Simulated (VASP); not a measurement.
Wanted: the native input for a VASP 6.6.1 run.

- Task: single point
- Functional: PBE
- Dispersion: D3(BJ)
- Potentials or basis: VASP PAW PBE potentials, release 64 (Al, P)
- Cutoff: 520 eV
- k mesh: 3 × 3 × 3
- Occupations: gaussian, width 0.15 eV
- Spin: no spin polarisation
- Dipole correction: no
- Further INCAR settings: LREAL = Auto; ALGO = Normal; EDIFF = 1e-06; NBANDS = 72

The structure of Al32P (a cell with a defect) lies in POSCAR:

```
Al32P
1.0
    8.1000000000      0.0000000000      0.0000000000
    0.0000000000      8.1000000000      0.0000000000
    0.0000000000      0.0000000000      8.1000000000
Al P
32 1
Direct
    0.5026146914      0.0026203704      0.0025941975
    0.7501811111      0.2501888889      0.0036907407
    0.7501730864      0.0036908642      0.2501380247
   -0.0024387654      0.0026996296      0.0026534568
    0.2499416049      0.2494904938      0.0126617284
    0.5026956790      0.4975646914      0.0026562963
    0.7495128395      0.7499386420      0.0126561728
    0.2499280247      0.0127449383      0.2496695062
    0.5036891358      0.2501812346      0.2501382716
    0.7502025926      0.4964871605      0.2501516049
    0.5026593827      0.0026660494      0.4975558025
    0.7501958025      0.2502043210      0.4964622222
    0.7494916049      0.0127782716      0.7499728395
   -0.0024337037      0.4975714815      0.0027218519
    0.2510425926      0.7510897531      0.0443619753
   -0.0035181481      0.2502107407      0.2501513580
    0.2499824691      0.4880601235      0.2497203704
    0.5127286420      0.7499255556      0.2496708642
   -0.0024408642      0.0027490123      0.4975434568
    0.2499675309      0.2494897531      0.4878911111
    0.5027443210      0.4975635802      0.4975427160
    0.7495124691      0.7499656790      0.4878967901
    0.2510275309      0.0433255556      0.7507143210
    0.5127675309      0.2494693827      0.7499735802
    0.7495366667      0.4880302469      0.7500058025
   -0.0119581481      0.7499800000      0.2497192593
   -0.0024385185      0.4975677778      0.4975262963
    0.2511137037      0.7511644444      0.4519177778
   -0.0119934568      0.2495134568      0.7500050617
    0.2511282716      0.4507632099      0.7507576543
    0.5434465432      0.7510762963      0.7507155556
   -0.0490980247      0.7511776543      0.7507572840
    0.2453685185      0.7451561728      0.7469374074
```

The input as run:

INCAR

```
SYSTEM = Al32P
PREC     = Accurate       ! precision mode
ENCUT    = 520            ! plane-wave cutoff, eV
EDIFF    = 1E-6           ! SCF threshold, eV
ISMEAR   = 0              ! smearing method
SIGMA    = 0.15           ! smearing width, eV
LREAL    = Auto         
LASPH    = .TRUE.         ! aspherical terms in the spheres
NELM     = 60             ! most SCF steps
ALGO     = Normal         ! electronic algorithm
ISIF     = 2              ! what is computed and relaxed
LWAVE    = .FALSE.        ! write WAVECAR
LCHARG   = .FALSE.        ! write CHGCAR
GGA      = PE             ! functional
IVDW     = 12             ! dispersion correction
NBANDS   = 72             ! bands
```

KPOINTS

```
Automatic mesh
0
G
  3 3 3
  0 0 0
```

Potentials or basis: VASP PAW PBE potentials, release 64 (Al, P).

Command:

```console
$ cat potpaw_PBE.64/Al/POTCAR potpaw_PBE.64/P/POTCAR > POTCAR
$ mpirun -np 1 vasp_std > vasp.out
```

Results of the run:

```yaml
Pressure: 0.4 GPa
Largest_force: 0.011 eV/Å
Band_gap_on_the_k_mesh: zero (an odd number of electrons rules out a gap without spin polarisation)
Dispersion_energy_per_atom: -0.348 eV
```

It took 6.8 min on 1 thread of Intel(R) Xeon(R) Platinum 8488C (Sapphire Rapids) (shared host), peak memory 0.65 GiB.
